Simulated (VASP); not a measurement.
Set up this calculation in VASP 6.6.1, as the native input.

```
Task                   : electric field gradients
Functional             : PBE
Potentials or basis    : VASP PAW PBE potentials, release 64 (Ge_d)
Cutoff                 : 520 eV
k mesh                 : 13 × 13 × 13
Occupations            : fermi-dirac, width 0.05 eV
Spin                   : no spin polarisation
Dipole correction      : no
Further INCAR settings : ALGO = Normal; EDIFF = 1e-08; NBANDS = 13
```

The structure of Ge lies in POSCAR:

```
Ge
1.0
    2.7120740316     -0.0271207403      0.0000000000
   -0.0271207403      2.7120740316      0.0000000000
    0.0000000000      0.0000000000      2.7120740316
Ge
1
Direct
    0.0000000000      0.0000000000      0.0000000000
```

This cell differs from its parent crystal: xy shear strain of -2 %.

The input as run:

INCAR

```
SYSTEM = Ge
PREC     = Accurate       ! precision mode
ENCUT    = 520            ! plane-wave cutoff, eV
EDIFF    = 1E-8           ! SCF threshold, eV
ISMEAR   = -1             ! smearing method
SIGMA    = 0.05           ! smearing width, eV
LREAL    = .FALSE.        ! projectors in reciprocal space
LASPH    = .TRUE.         ! aspherical terms in the spheres
NELM     = 100            ! most SCF steps
ALGO     = Normal         ! electronic algorithm
ISIF     = 2              ! what is computed and relaxed
LWAVE    = .FALSE.        ! write WAVECAR
LCHARG   = .FALSE.        ! write CHGCAR
GGA      = PE             ! functional
LEFG     = .TRUE.       
NBANDS   = 13             ! bands
```

KPOINTS

```
Automatic mesh
0
G
  13 13 13
  0 0 0
```

Potentials or basis: VASP PAW PBE potentials, release 64 (Ge_d).

The run is started by

```bash
$ cat potpaw_PBE.64/Ge_d/POTCAR > POTCAR
$ mpirun -np 1 vasp_std > vasp.out
```

Results of the run:

```json
{"Pressure": "0.0 GPa", "Band gap on the k mesh": "zero (band 7 reaches 12.43 eV, above the bottom of band 8 at 3.61 eV)"}
```

Caveat: the cell differs from its parent crystal (xy shear strain of -2 %); without QUAD_EFG the Cq values of the log hold for a quadrupole moment of 1 mb, not for the nuclei.

Wall time 98 s on 1 thread of Intel Xeon 8259CL, on a shared host, peak memory 0.19 GiB.
